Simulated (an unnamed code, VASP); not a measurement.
AlAu2 in VASP and in the unnamed code

```xyz
3
Lattice="-1.6688 1.6688 4.0979 1.6688 -1.6688 4.0979 1.6688 1.6688 -4.0979" Properties=species:S:1:pos:R:3 pbc="T T T"
Al    0.0000    0.0000    0.0000
Au    0.0000    0.0000    5.3849
Au    0.0000    0.0000    2.8108
```

Alike in both runs: task single point; functional LDA; k mesh 16 × 16 × 16; occupations gaussian, width 0.15 eV; no spin polarisation.

```csv
,VASP,unnamed code
version,VASP 6.6.1,unnamed code
potentials or method,"VASP PAW LDA potentials, release 64 (Al, Au)","scalar-relativistic, plane waves, PAW"
plane-wave cutoff (eV),520,420
valence electrons in the cell,25,41
```

VASP gave:

| Quantity | Value |
| --- | --- |
| gap on the k mesh at the Fermi level (eV) | none |
| pressure (GPa) | 9.1 |
| traceless stress, the component that is largest in VASP (GPa) | 7.57 |
| rms of the force components (eV/Å) | 0.461 |

**Question.** Estimate the unnamed code's values.

**Answer.** gap on the k mesh at the Fermi level (eV): none; pressure (GPa): 8.7; traceless stress, the component that is largest in VASP (GPa): 7.40; rms of the force components (eV/Å): 0.454.

LDA's correlation is that of Perdew and Zunger in VASP and of Perdew and Wang (1992) in the unnamed code. Atom by atom the forces differ by 0.007 eV/Å (rms over components). A gap of «none» marks a metal or a gap that the smearing closes. VASP's potentials hold 25 valence electrons a cell and the unnamed code's 41, so a difference there can come from the potentials and not from the codes.

Neither program's run includes spin-orbit coupling.

Cost of the runs:

- unnamed code: 8.7 s of wall time on 2 threads of an Arm Neoverse V1, started by `dft run input.yaml --threads 2 --pin off --max-ram 4096MiB --backend cpu --events-out ev --progress --plain --runs-dir out`.

Each run was timed once on a host shared with other jobs, which can slow it. A time includes anything else that the run computed. The unnamed code was a development build. These times show the scale of the cost.
